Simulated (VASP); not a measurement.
# AlAs in VASP: notebook, part 2 of 2

VASP 6.6.1.

## 6. Single point, PBE+D3(BJ) (layers slid over each other)

Input file INCAR:

```
SYSTEM = AlAs
PREC     = Accurate       ! precision mode
ENCUT    = 400            ! plane-wave cutoff, eV
EDIFF    = 1E-6           ! SCF threshold, eV
ISMEAR   = 0              ! smearing method
SIGMA    = 0.05           ! smearing width, eV
LREAL    = .False.        ! projectors in reciprocal space
LASPH    = .True.         ! aspherical terms in the spheres
NELM     = 120            ! most SCF steps
ALGO     = Normal         ! electronic algorithm
ISIF     = 2              ! what is computed and relaxed
LWAVE    = .False.        ! write WAVECAR
LCHARG   = .False.        ! write CHGCAR
LDIPOL   = .True.       
IDIPOL   = 3            
DIPOL    = 0.5 0.5 0.380
GGA      = PE             ! functional
IVDW     = 12             ! dispersion correction
NBANDS   = 16             ! bands
GGA_COMPAT= .False.      
NELMDL   = -8
```

Input file KPOINTS:

```
regular mesh
0
Gamma
  9 9 1
  0 0 0
```

Input file POSCAR:

```
AlAs
1.0
    4.0381638309      0.0000000000      0.0000000000
   -2.0190819154      3.4971524622      0.0000000000
    0.0000000000      0.0000000000     18.4172773539
Al As
2 2
Direct
    0.3333333333      0.6666666667      0.2692384212
    0.1111111111      0.8888888889      0.5151292002
    0.6666666667      0.3333333333      0.2443357894
    0.4444444444      0.5555555556      0.4902265684
```

Potentials or basis: VASP PAW PBE potentials, release 64 (Al, As).

Run with:

```console
$ cat potpaw_PBE.64/Al/POTCAR potpaw_PBE.64/As/POTCAR > POTCAR
$ mpirun -np 1 vasp_std > vasp.out
```

OUTCAR:

```text
SYSTEM = AlAs
   PREC = Accurate
   ENCUT = 400
   EDIFF = 1E-6
   ISMEAR = 0
   LREAL = .False.
   LASPH = .True.
   NELM = 120
   ISIF = 2
   GGA = PE
   IVDW = 12
   NELMDL = -8
 IVDW          = 12

 ion  position               nearest neighbor table
   1  0.333  0.667  0.269-   3 2.38   3 2.38   3 2.38
   2  0.111  0.889  0.515-   4 2.38   4 2.38   4 2.38
   3  0.667  0.333  0.244-   1 2.38   1 2.38   1 2.38
   4  0.444  0.556  0.490-   2 2.38   2 2.38   2 2.38

  LATTYP: Found a hexagonal cell.
 ALAT       =     4.0381638309
 C/A-ratio  =     4.5608048918

  Lattice vectors:

 A1 = (   4.0381638309,   0.0000000000,   0.0000000000)
 A2 = (  -2.0190819154,   3.4971524622,   0.0000000000)
 A3 = (   0.0000000000,   0.0000000000,  18.4172773539)

Analysis of symmetry for initial positions (statically):
=====================================================================
 Subroutine PRICEL returns:
 Original cell was already a primitive cell.

 Routine SETGRP: Setting up the symmetry group for a
 hexagonal supercell.

 Subroutine GETGRP returns: Found  2 space group operations
 (whereof  2 operations were pure point group operations)
 out of a pool of 24 trial point group operations.

The static configuration has the point symmetry C_1h.

Analysis of symmetry for dynamics (positions and initial velocities):
=====================================================================
 Subroutine PRICEL returns:
 Original cell was already a primitive cell.

 Routine SETGRP: Setting up the symmetry group for a
 hexagonal supercell.

 Subroutine GETGRP returns: Found  2 space group operations
 (whereof  2 operations were pure point group operations)
 out of a pool of 24 trial point group operations.

The dynamic configuration has the point symmetry C_1h.

 Subroutine INISYM returns: Found  2 space group operations
 (whereof  2 operations are pure point group operations),
 and found     1 'primitive' translations

----------------------------------------------------------------------------------------

                                     Primitive cell

  volume of cell :     260.0902

  direct lattice vectors                    reciprocal lattice vectors
     4.038163831  0.000000000  0.000000000     0.247637303  0.142973464  0.000000000
    -2.019081915  3.497152462  0.000000000     0.000000000  0.285946927  0.000000000
     0.000000000  0.000000000 18.417277354     0.000000000  0.000000000  0.054296842

  length of vectors
     4.038163831  4.038163831 18.417277354     0.285946927  0.285946927  0.054296842

  position of ions in fractional coordinates (direct lattice)
     0.333333333  0.666666667  0.269238421
     0.111111111  0.888888889  0.515129200
     0.666666667  0.333333333  0.244335789
     0.444444444  0.555555556  0.490226568

  ion indices of the primitive-cell ions
   primitive index   ion index
                 1           1
                 2           2
                 3           3
                 4           4

----------------------------------------------------------------------------------------

[... 30 lines left out ...]
 -0.222222  0.222222  0.000000      2.000000
  0.333333  0.000000  0.000000      4.000000
[... 16 lines left out ...]
 -0.222222 -0.444444  0.000000      4.000000
  0.444444  0.333333  0.000000      4.000000
   k-points           NKPTS =     25   k-points in BZ     NKDIM =     25   number of bands    NBANDS=     16
   number of dos      NEDOS =    301   number of ions     NIONS =      4
   total plane-waves  NPLWV =  94080
   dimension x,y,z NGX =    28 NGY =   28 NGZ =  120
   dimension x,y,z NGXF=    56 NGYF=   56 NGZF=  240
   ions per type =               2   2
   NGX,Y,Z   is equivalent  to a cutoff of  11.53, 11.53, 10.83 a.u.
   NGXF,Y,Z  is equivalent  to a cutoff of  23.05, 23.05, 21.66 a.u.
 SYSTEM =  AlAs
   PREC   = accura    normal or accurate (medium, high low for compatibility)
   ISTART =      0    job   : 0-new  1-cont  2-samecut
   ICHARG =      2    charge: 1-file 2-atom 10-const
   ISPIN  =      1    spin polarized calculation?
   LNONCOLLINEAR =      F non collinear calculations
   LSORBIT =      F    spin-orbit coupling
   LASPH  =      T    aspherical Exc in radial PAW
   ENCUT  =  400.0 eV  29.40 Ry    5.42 a.u.   6.59  6.59 30.03*2*pi/ulx,y,z
   NELM   =    120;   NELMIN=  2; NELMDL= -8     # of ELM steps
   EDIFF  = 0.1E-05   stopping-criterion for ELM
   LREAL  =      F    real-space projection
   EDIFFG = 0.1E-04   stopping-criterion for IOM
   NSW    =      0    number of steps for IOM
   IBRION =     -1    ionic relax: 0-MD 1-quasi-New 2-CG
   NFREE  =      0    steps in history (QN), initial steepest desc. (CG)
   ISIF   =      2    stress and relaxation
   ISYM   =      2    0-nonsym 1-usesym 2-fastsym
   POTIM  = 0.5000    time-step for ionic-motion
   TEBEG  =    0.0;   TEEND  =   0.0 temperature during run
   PSTRESS=    0.0 pullay stress
   NELECT =      16.0000    total number of electrons
   NUPDOWN=      -1.0000    fix difference up-down
   EMIN   =  10.00;   EMAX   =-10.00  energy-range for DOS
   EFERMI =   0.00;   METHOD = LEGACY
   ISMEAR =     0;   SIGMA  =   0.05  broadening in eV -4-tet -1-fermi 0-gaus
   EFERMI_NEDOS =   21; number of points for ismear=-14 and -15
   IALGO  =     38    algorithm
   IMIX   =      4    mixing-type and parameters
     AMIX     =   0.40;   BMIX     =  1.00
     AMIX_MAG =   1.60;   BMIX_MAG =  1.00
  volume/ion in A,a.u.               =      65.02       438.79
  Fermi-wavevector in a.u.,A,eV,Ry     =   0.646259  1.221253  5.682489  0.417651
  Thomas-Fermi vector in A             =   1.714184
   LORBIT       =      0    0 simple, 1 ext, 2 COOP (PROOUT), +10 PAW based schemes
   GGA     = PE    functional components
   LHFCALC =     F    Hartree Fock is set to
   AEXX    =    0.0000 exact exchange contribution
   IVDW    =    12    specifies the selected vdW correction
   LEPSILON=     F    determine dielectric tensor
   LRPA    =     F    only Hartree local field effects (RPA)
 non-spin polarized calculation
 Gauss-broadening in eV      SIGMA  =   0.05
  energy-cutoff  :      400.00
  volume of cell :      260.09
 maximum number of plane-waves:      4789
   NGX = 13   NGY = 13   NGZ = 61

 number of electron      15.9999998 magnetization

 dipolmoment           0.000000      0.000000     -0.138003 electrons x Angstroem

 Free energy of the ion-electron system (eV)
  ---------------------------------------------------
  ext. energy  EPLUGINS =         0.00000000
  ---------------------------------------------------
  free energy    TOTEN  =       -16.79576286 eV

  energy without entropy =      -16.79576286  energy(sigma->0) =      -16.79576286

 E-fermi :  -1.3217     XC(G=0):  -4.1388

 val. band max:       -1.5950972064   @ k =   0.3333   0.3333   0.0000
 cond. band min:      -0.7275268551   @ k =   0.0000   0.0000   0.0000
 fundamental gap:      0.8675703514
 Fermi energy:        -1.3217079353

 k-point     1 :       0.0000    0.0000    0.0000
  band No.  band energies     occupation
      1     -13.4302      2.00000
      2     -12.4694      2.00000
      3      -4.7668      2.00000
      4      -3.5415      2.00000
      5      -3.0813      2.00000
      6      -3.0797      2.00000
[... 433 lines left out ...]
      3      -7.4431      2.00000
      4      -6.4945      2.00000
      5      -5.3787      2.00000
      6      -4.4275      2.00000
[... 8 lines left out ...]
     15       4.1853      0.00000
     16       4.8202      0.00000

 [... further k-points ...]

------------------------ aborting loop because EDIFF is reached ----------------------------------------

 vacuum level on the upper side and lower side of the slab       (xc-potential included)        -0.939         0.680

 Edisp (eV)   -0.67649

 E8    (eV) :    -0.3021

  FORCE on cell =-STRESS in cart. coord.  units (eV):
  Direction    XX          YY          ZZ          XY          YZ          ZX
  --------------------------------------------------------------------------------------
  -------------------------------------------------------------------------------------
  Total       0.09138     0.07284    -0.70183    -0.01606     0.09183    -0.15906
  in kB       0.56293     0.44870    -4.32331    -0.09893     0.56570    -0.97983
  external pressure =       -1.10 kB  Pullay stress =        0.00 kB

 VOLUME and BASIS-vectors are now :
 -----------------------------------------------------------------------------
  energy-cutoff  :      400.00
  volume of cell :      260.09
      direct lattice vectors                 reciprocal lattice vectors
     4.038163831  0.000000000  0.000000000     0.247637303  0.142973464  0.000000000
    -2.019081915  3.497152462  0.000000000     0.000000000  0.285946927  0.000000000
     0.000000000  0.000000000 18.417277354     0.000000000  0.000000000  0.054296842

 POSITION                                       TOTAL-FORCE (eV/Angst)
 -----------------------------------------------------------------------------------
     -0.00000      2.33143      4.95864         0.008280     -0.004780      0.141009
     -1.34605      3.10858      9.48728         0.016877     -0.009744     -0.039883
      2.01908      1.16572      4.50000         0.029370     -0.016957      0.020157
      0.67303      1.94286      9.02864        -0.054527      0.031481     -0.121284
 -----------------------------------------------------------------------------------
    total drift:                               -0.000030      0.000017      0.000057

  FREE ENERGIE OF THE ION-ELECTRON SYSTEM (eV)
  ---------------------------------------------------
  free  energy   TOTEN  =       -17.4722527971 eV

  energy  without entropy=      -17.4722527971  energy(sigma->0) =      -17.47225280

 vacuum level on the upper side and lower side of the slab         2.238         4.004
```

Wall time 3.4 min (1 thread of Intel Xeon 8481C, shared host); peak memory 0.32 GiB.

What came out:

```yaml
Free_energy: -17.4723 eV
Largest_force: 0.141 eV/Å
Band_gap_on_the_k_mesh: 0.87 eV (least direct gap 1.15 eV)
Dispersion_energy_per_atom: -0.169 eV
```

Forces on the atoms (eV/Å):
```
Al   0.008 -0.005  0.141
Al   0.017 -0.010 -0.040
As   0.029 -0.017  0.020
As  -0.055  0.031 -0.121
```

Caveat: the cell differs from its parent crystal (layers slid over each other).

## 7. Summary

| cell | smearing | gap on the mesh (eV) | largest force (eV/Å) |
| --- | --- | --- | --- |
| as given, atomic positions A | methfessel-paxton 0.05 eV | 1.02 | 0.07 |
| as given, atomic positions B | gaussian 0.05 eV | 1.01 | 0.08 |
| as given, atomic positions C | gaussian 0.05 eV | 0.72 | 0.42 |
| as given, atomic positions D | gaussian 0.05 eV | 0.99 | 0.04 |
| as given, atomic positions E | gaussian 0.05 eV | 0.87 | 0.14 |

Alike in all rows: task single point; level PBE+D3(BJ); potentials or basis VASP PAW PBE potentials, release 64 (Al, As); no spin polarisation; k mesh 9 × 9 × 1; cutoff (eV) 400.

Caveats: semilocal functionals underestimate gaps, and a narrow one can read as zero (at least some runs).

Total energies depend on the potentials used, so only differences within one code and one set of settings carry meaning.
